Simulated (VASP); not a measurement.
Set up this calculation in VASP 6.6.1, as the native input.

| Item | Value |
| --- | --- |
| Task | single point |
| Functional | PBE |
| Potentials or basis | VASP PAW PBE potentials, release 64 (Mg, Si, N) |
| Cutoff | 600 eV |
| k mesh | 10 × 10 × 10 |
| Occupations | gaussian, width 0.1 eV |
| Spin | no spin polarisation |
| Dipole correction | no |
| Further INCAR settings | ALGO = Normal; EDIFF = 1e-06; NBANDS = 23 |

The structure of MgSi4N2 lies in POSCAR:

```
MgSi4N2
1.0
   -1.8324696344      3.3656895188      4.5375032571
    1.8324696344     -3.3656895188      4.5375032571
    1.8324696344      3.3656895188     -4.5375032571
Mg Si N
1 4 2
Direct
    0.0000000000      0.0000000000      0.0000000000
    0.4943259146      0.6782701596      0.8160557550
    0.5056740854      0.3217298404      0.1839442450
    0.8622144046      0.6782701596      0.1839442450
    0.1377855954      0.3217298404      0.8160557550
    0.7880405493      0.5000000000      0.2880405493
    0.2119594507      0.5000000000      0.7119594507
```

The input as run:

INCAR

```
PREC = Accurate ; ENCUT = 600
EDIFF = 1E-6 ; ISMEAR = 0
SIGMA = 0.1 ; LREAL = F
LASPH = T ; NELM = 120
ALGO = Normal ; ISIF = 2
LWAVE = F ; LCHARG = F
GGA = PE ; NBANDS = 23
GGA_COMPAT = F
```

KPOINTS

```
Automatic mesh
0
Gamma
  10 10 10
```

Potentials or basis: VASP PAW PBE potentials, release 64 (Mg, Si, N).

The run is started by

```sh
$ cat potpaw_PBE.64/Mg/POTCAR potpaw_PBE.64/Si/POTCAR potpaw_PBE.64/N/POTCAR > POTCAR
$ mpirun -np 1 vasp_std > vasp.out
```

Results of the run:

```
Pressure               : -5.5 GPa
Largest force          : 0.011 eV/Å
Band gap on the k mesh : zero (bands 14 and 15 overlap by 1.53 eV)
```

Caveat: the cell stands under tension.

Run time: 7.8 min on 1 thread of Oxide Virtual Turin-like Processor (shared host), peak memory 0.64 GiB.
